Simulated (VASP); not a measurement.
Write the native input for VASP 6.6.1 that does the following.

```
Task                   : single point
Functional             : PBE
Potentials or basis    : VASP PAW PBE potentials, release 64 (I, Pd)
Cutoff                 : 520 eV
k mesh                 : 9 × 9 × 9
Occupations            : fermi-dirac, width 0.05 eV
Spin                   : no spin polarisation
Dipole correction      : no
Further INCAR settings : ALGO = Normal; EDIFF = 1e-06; NBANDS = 26
```

The structure of Pd3I lies in POSCAR:

```
Pd3I
1.0
   -2.1031214165      2.1031214165      3.7967875946
    2.1031214165     -2.1031214165      3.7967875946
    2.1031214165      2.1031214165     -3.7967875946
I Pd
1 3
Direct
    0.0000000000      0.0000000000      0.0000000000
    0.5000000000      0.5000000000      0.0000000000
    0.2500000000      0.7500000000      0.5000000000
    0.7500000000      0.2500000000      0.5000000000
```

The input as run:

INCAR

```
SYSTEM = Pd3I
PREC = Accurate
ENCUT = 520
EDIFF = 1E-6
ISMEAR = -1
SIGMA = 0.05
LREAL = .False.
LASPH = .True.
NELM = 60
ALGO = Normal
ISIF = 2
LWAVE = .False.
LCHARG = .False.
GGA = PE
NBANDS = 26
```

KPOINTS

```
Automatic mesh
0
Gamma
  9 9 9
  0 0 0
```

Potentials or basis: VASP PAW PBE potentials, release 64 (I, Pd).

The run is started by

```sh
$ cat potpaw_PBE.64/I/POTCAR potpaw_PBE.64/Pd/POTCAR > POTCAR
$ mpirun -np 1 vasp_std > vasp.out
```

It gave:

The pressure is 7.8 GPa. The band gap on the k mesh is zero (an odd number of electrons rules out a gap without spin polarisation).

Caveat: the cell stands under pressure; spin-orbit coupling is left out, which moves the levels of the heavy elements.

Run time: 73 s on 1 thread of Intel(R) Xeon(R) Platinum 8559C (Emerald Rapids) (shared host), peak memory 0.27 GiB.
